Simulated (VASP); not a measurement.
Runs of VASP 6.6.1 on Rb. The structure is that of space group Pm-3m (No. 221), or close to it. The cells are those of the table. This isn't the form of Rb at room conditions, which is bcc.

| task | level | potentials or basis | cell | gap on the mesh (eV) | pressure (GPa) |
| --- | --- | --- | --- | --- | --- |
| electric field gradients | PBE | VASP PAW PBE potentials, release 64 (Rb_sv) | a = 4.655 Å, 1 atom | none | 0.0 |
| electric field gradients | PBE | VASP PAW PBE potentials, release 64 (Rb_sv) | a = 4.686 Å, 1 atom | none | -0.1 |
| electric field gradients | PBE | VASP PAW PBE potentials, release 64 (Rb_sv) | a = 4.594 Å, 1 atom | none | 0.0 |
| electric field gradients | PBE | VASP PAW PBE potentials, release 64 (Rb_sv) | a = 4.562 Å, 1 atom | none | 0.1 |
| single point | PBE | VASP PAW PBE potentials, release 64 (Rb_sv) | a = 4.686 Å, 1 atom | none | -0.1 |
| single point | PBE | VASP PAW PBE potentials, release 64 (Rb_sv) | a = 4.655 Å, 1 atom | none | 0.0 |
| electric field gradients | PBE | VASP PAW PBE potentials, release 64 (Rb_sv) | a = 4.625 Å, 1 atom | none | 0.0 |
| electric field gradients | LDA | VASP PAW LDA potentials, release 64 (Rb_sv) | a = 4.594 Å, 1 atom | none | (a) |
| single point | PBE | VASP PAW PBE potentials, release 64 (Rb_sv) | a = 4.594 Å, 1 atom | none | 0.0 |

Alike in all rows: no spin polarisation; k mesh 10 × 10 × 10; cutoff (eV) 520; smearing fermi-dirac 0.08 eV.

**Question.** Fill in the values left out.

**Answer.** (a) -0.3.

A k mesh can miss the band edges, and the runs leave out spin-orbit coupling on Rb.

A gap of «none» marks levels without a gap at the run's occupations.

Timing: 9 timed runs behind this took 43 to 67 s of wall time each (median 57 s), on one MPI rank of Intel Xeon 8259CL. Launch command: `mpirun -np 1 vasp_std > vasp.out`. The hosts were shared, so the times are rough.
